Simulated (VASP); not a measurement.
# GaN (Pm) in VASP: further runs, part 2 of 2

VASP 6.6.1. The steps go on from the part before.

### Step 4. Single point, PBE

File INCAR:

```
SYSTEM = GaN
ALGO     = Normal         ! electronic algorithm
EDIFF    = 1E-6           ! SCF threshold, eV
ENCUT    = 520            ! plane-wave cutoff, eV
GGA      = PE             ! functional
ISIF     = 2              ! what is computed and relaxed
ISMEAR   = 0              ! smearing method
LASPH    = .TRUE.         ! aspherical terms in the spheres
LCHARG   = .TRUE.         ! write CHGCAR
LELF     = .TRUE.         ! ELF
LREAL    = Auto         
LVHAR    = .TRUE.       
LWAVE    = .FALSE.        ! write WAVECAR
NBANDS   = 86             ! bands
NELM     = 80             ! most SCF steps
PREC     = Accurate       ! precision mode
SIGMA    = 0.05           ! smearing width, eV
```

File KPOINTS:

```
k-points
0
G
  8 5 3
  0 0 0
```

File POSCAR:

```
GaN
1.0
    1.6092144556     -2.7872411973      0.0000000000
    0.0000000000      0.0000000000     -5.2430304416
    9.6552867333      5.5744823947     -1.3107576104
Ga N
8 8
Direct
    0.5000000000     -0.2074650203      0.8333333333
    1.0000000000     -0.0199650203      0.0833333333
    0.5000000000     -0.0824650203      0.3333333333
    0.0000000000     -0.1449650203      0.5833333333
    1.0000000000      0.2717016463      0.9166666667
    0.5000000000      0.4592016463      0.1666666667
    1.0000000000      0.3967016463      0.4166666667
    0.5000000000      0.3342016463      0.6666666667
    0.5000000000      0.4157983537      0.8333333333
    1.0000000000      0.6032983537      0.0833333333
    0.5000000000      0.5407983537      0.3333333333
    0.0000000000      0.4782983537      0.5833333333
    1.0000000000     -0.1050349797      0.9166666667
    0.5000000000      0.0824650203      0.1666666667
    1.0000000000      0.0199650203      0.4166666667
    0.5000000000     -0.0425349797      0.6666666667
```

Potentials or basis: VASP PAW PBE potentials, release 64 (Ga_d, N).

The run is started by

```bash
$ cat potpaw_PBE.64/Ga_d/POTCAR potpaw_PBE.64/N/POTCAR > POTCAR
$ mpirun -np 1 vasp_std > vasp.out
```

OUTCAR:

```text
SYSTEM = GaN
   EDIFF = 1E-6
   ENCUT = 520
   GGA = PE
   ISIF = 2
   ISMEAR = 0
   LASPH = .TRUE.
   LREAL = Auto
   NELM = 80
   PREC = Accurate

 ion  position               nearest neighbor table
   1  0.500  0.793  0.833-  16 1.97  13 1.97  13 1.97   9 1.98
   2  0.000  0.980  0.083-  14 1.97  14 1.97  13 1.97  10 1.98   5 2.27
   3  0.500  0.918  0.333-  14 1.97  15 1.97  15 1.97  11 1.98
   4  0.000  0.855  0.583-  15 1.97  16 1.97  16 1.97  12 1.98
   5  0.000  0.272  0.917-   9 1.97   9 1.97  13 1.98   2 2.27
   6  0.500  0.459  0.167-  11 1.97  10 1.97  10 1.97  14 1.98
   7  0.000  0.397  0.417-  12 1.97  11 1.97  11 1.97  15 1.98
   8  0.500  0.334  0.667-   9 1.97  12 1.97  12 1.97  16 1.98
   9  0.500  0.416  0.833-   8 1.97   5 1.97   5 1.97   1 1.98
  10  0.000  0.603  0.083-   6 1.97   6 1.97   2 1.98
  11  0.500  0.541  0.333-   6 1.97   7 1.97   7 1.97   3 1.98
  12  0.000  0.478  0.583-   7 1.97   8 1.97   8 1.97   4 1.98
  13  0.000  0.895  0.917-   1 1.97   1 1.97   2 1.97   5 1.98
  14  0.500  0.082  0.167-   3 1.97   2 1.97   2 1.97   6 1.98
  15  0.000  0.020  0.417-   4 1.97   3 1.97   3 1.97   7 1.98
  16  0.500  0.957  0.667-   1 1.97   4 1.97   4 1.97   8 1.98

  LATTYP: Found a simple monoclinic cell.
 ALAT       =     5.2430304416
 B/A-ratio  =     0.6138489843
 C/A-ratio  =     2.1410807799
 COS(beta)  =    -0.1167634600

  Lattice vectors:

 A1 = (   0.0000000000,   0.0000000000,  -5.2430304416)
 A2 = (   1.6092144556,  -2.7872411973,   0.0000000000)
 A3 = (  -9.6552867333,  -5.5744823947,   1.3107576104)

Analysis of symmetry for initial positions (statically):
=====================================================================
 Subroutine PRICEL returns:
 Original cell was already a primitive cell.

 Routine SETGRP: Setting up the symmetry group for a
 simple monoclinic supercell.

 Subroutine GETGRP returns: Found  2 space group operations
 (whereof  2 operations were pure point group operations)
 out of a pool of  4 trial point group operations.

The static configuration has the point symmetry C_1h.

[... 166 lines left out ...]
   LHFCALC =     F    Hartree Fock is set to
   AEXX    =    0.0000 exact exchange contribution
   IVDW    =     0    specifies the selected vdW correction
   LEPSILON=     F    determine dielectric tensor
   LRPA    =     F    only Hartree local field effects (RPA)
 non-spin polarized calculation
 Gauss-broadening in eV      SIGMA  =   0.05
  energy-cutoff  :      520.00
  volume of cell :      188.13
 maximum number of plane-waves:      5096
 NGX is ok and might be reduce to    24
   NGX = 11   NGY = 19   NGZ = 41

 number of electron     144.0000020 magnetization

 Free energy of the ion-electron system (eV)
  ---------------------------------------------------
  ext. energy  EPLUGINS =         0.00000000
  ---------------------------------------------------
  free energy    TOTEN  =       -93.00552367 eV

  energy without entropy =      -93.00471374  energy(sigma->0) =      -93.00511871

 E-fermi :   6.1766     XC(G=0): -11.5401

 val. band max:        6.1682604352   @ k =   0.0000   0.0000   0.0000
 cond. band min:       6.3629602372   @ k =   0.5000   0.4000   0.0000
 fundamental gap:      0.1946998020
 Fermi energy:         6.1765782976

 k-point     1 :       0.0000    0.0000    0.0000
  band No.  band energies     occupation
      1     -10.9074      2.00000
      2     -10.4556      2.00000
      3     -10.3986      2.00000
      4     -10.1994      2.00000
      5     -10.0257      2.00000
      6      -9.9338      2.00000
[... 2077 lines left out ...]
     83      12.2017      0.00000
     84      12.5352      0.00000

 [... further k-points ...]

 [bands above 84 left out]

------------------------ aborting loop because EDIFF is reached ----------------------------------------

  FORCE on cell =-STRESS in cart. coord.  units (eV):
  Direction    XX          YY          ZZ          XY          YZ          ZX
  --------------------------------------------------------------------------------------
  -------------------------------------------------------------------------------------
  Total        6.5175627      2.0550058      1.9511233      3.8646877      4.7952837      8.3056745
  in kB       55.5053642     17.5009966     16.6163050     32.9127478     40.8379609     70.7334184
  external PRESSURE =      29.8742219 kB  Pullay stress =       0.0000000 kB

 VOLUME and BASIS-vectors are now :
 -----------------------------------------------------------------------------
  energy-cutoff  :      520.00
  volume of cell :      188.13
      direct lattice vectors                 reciprocal lattice vectors
     1.609214456 -2.787241197  0.000000000     0.155355303 -0.269083279  0.000000000
     0.000000000  0.000000000 -5.243030442    -0.019419413 -0.011211803 -0.190729390
     9.655286733  5.574482395 -1.310757610     0.077677652  0.044847213  0.000000000

 POSITION                                       TOTAL-FORCE (eV/Angst)
 -----------------------------------------------------------------------------------
      8.85068      3.25178     -5.24758         0.531135      0.306651     -0.283409
      0.80461      0.46454     -5.24758         2.314241      1.336128      3.180373
      4.02304      0.46454     -5.24758         0.219172      0.126539      0.372459
      5.63225      3.25178     -5.24758        -0.032567     -0.018803      0.028899
      8.85068      5.10994     -2.62607        -2.670904     -1.542047     -2.597161
      2.41382     -0.46454     -2.62607        -0.500771     -0.289120     -0.657511
[... 8 lines left out ...]
      4.02304      2.32270     -0.65083        -0.101407     -0.058547     -0.047036
      7.24147      2.32270     -5.89386        -0.054952     -0.031726      0.051394
 -----------------------------------------------------------------------------------
    total drift:                               -0.004527     -0.002614      0.006329

  FREE ENERGIE OF THE ION-ELECTRON SYSTEM (eV)
  ---------------------------------------------------
  free  energy   TOTEN  =       -93.0055236691 eV

  energy  without entropy=      -93.0047137424  energy(sigma->0) =      -93.00511871
```

OSZICAR:

```text
N       E                     dE             d eps       ncg     rms          rms(c)
DAV:   1     0.209213662658E+04    0.20921E+04   -0.59281E+04  7612   0.311E+03
[... 12 lines left out ...]
DAV:  14    -0.930056871194E+02    0.12884E-03   -0.23026E-03 10376   0.561E-01    0.898E-02
DAV:  15    -0.930055034573E+02    0.18366E-03   -0.10032E-03 10296   0.775E-01    0.353E-02
DAV:  16    -0.930055090077E+02   -0.55504E-05   -0.29403E-04 10968   0.225E-01    0.263E-02
DAV:  17    -0.930055258321E+02   -0.16824E-04   -0.18907E-04  8120   0.810E-02    0.150E-02
DAV:  18    -0.930055248576E+02    0.97450E-06   -0.14977E-05  7520   0.809E-02    0.927E-03
DAV:  19    -0.930055234492E+02    0.14085E-05   -0.41827E-06  7376   0.628E-02    0.228E-03
DAV:  20    -0.930055236691E+02   -0.21996E-06   -0.71335E-06  7552   0.285E-02
   1 F= -.93005524E+02 E0= -.93005119E+02  d E =-.809927E-03
```

Run time: 40 min. Hardware: 1 thread of Intel Xeon 8259CL, shared host; peak memory 0.53 GiB.

What came out:

```yaml
Free_energy: -93.0055 eV
Pressure: 3.0 GPa
Largest_force: 4.154 eV/Å
```

Forces on the atoms (eV/Å):
```
Ga   0.531  0.307 -0.283
Ga   2.314  1.336  3.180
Ga   0.219  0.127  0.372
Ga  -0.033 -0.019  0.029
Ga  -2.671 -1.542 -2.597
Ga  -0.501 -0.289 -0.658
Ga  -0.241 -0.139 -0.161
Ga  -0.168 -0.097  0.165
N    0.343  0.198 -0.424
N    2.332  1.346  2.651
N    0.509  0.294 -0.070
N    0.231  0.134 -0.004
N   -2.136 -1.233 -2.309
N   -0.574 -0.331  0.103
N   -0.101 -0.059 -0.047
N   -0.055 -0.032  0.051
```

Levels at points of the mesh, in eV from the Fermi level:
```
           k point  band 69  band 70  band 71  band 72  band 73  band 74  band 75  band 76
(0.00, 0.00, 0.00)    -1.39    -1.25    -0.90    -0.21    -0.01     2.07     2.77     3.14
(0.50, 0.00, 0.00)    -2.86    -2.68    -2.37    -0.34     0.86     3.21     3.83     4.26
```

Caveat: forces of over 1 eV/Å act on the atoms, so gaps and moduli don't describe the material at rest.

### Step 5. The runs side by side

| cell | gap on the mesh (eV) | pressure (GPa) | largest force (eV/Å) |
| --- | --- | --- | --- |
| a = 3.218, b = 5.243, c = 11.158 Å, angles 87.8, 90.0, 90.0°, 16 atoms | 1.47 | 0.4 | 1.70 |
| a = 3.218, b = 5.243, c = 11.285 Å, angles 81.1, 90.0, 90.0°, 16 atoms | none | 5.9 | 5.98 |
| a = 3.218, b = 5.243, c = 11.226 Å, angles 83.3, 90.0, 90.0°, 16 atoms | - | 3.0 | 4.15 |

Alike in all rows: task single point; level PBE; potentials or basis VASP PAW PBE potentials, release 64 (Ga_d, N); no spin polarisation; k mesh 8 × 5 × 3; cutoff (eV) 520; smearing gaussian 0.05 eV.

Caveats: forces of over 1 eV/Å act on the atoms, so gaps and moduli don't describe the material at rest; the cell stands under pressure (at least some runs); semilocal functionals underestimate gaps, so a narrow gap can read as zero (at least some runs).

Total energies depend on the potentials used, so only differences within one code and one set of settings carry meaning.
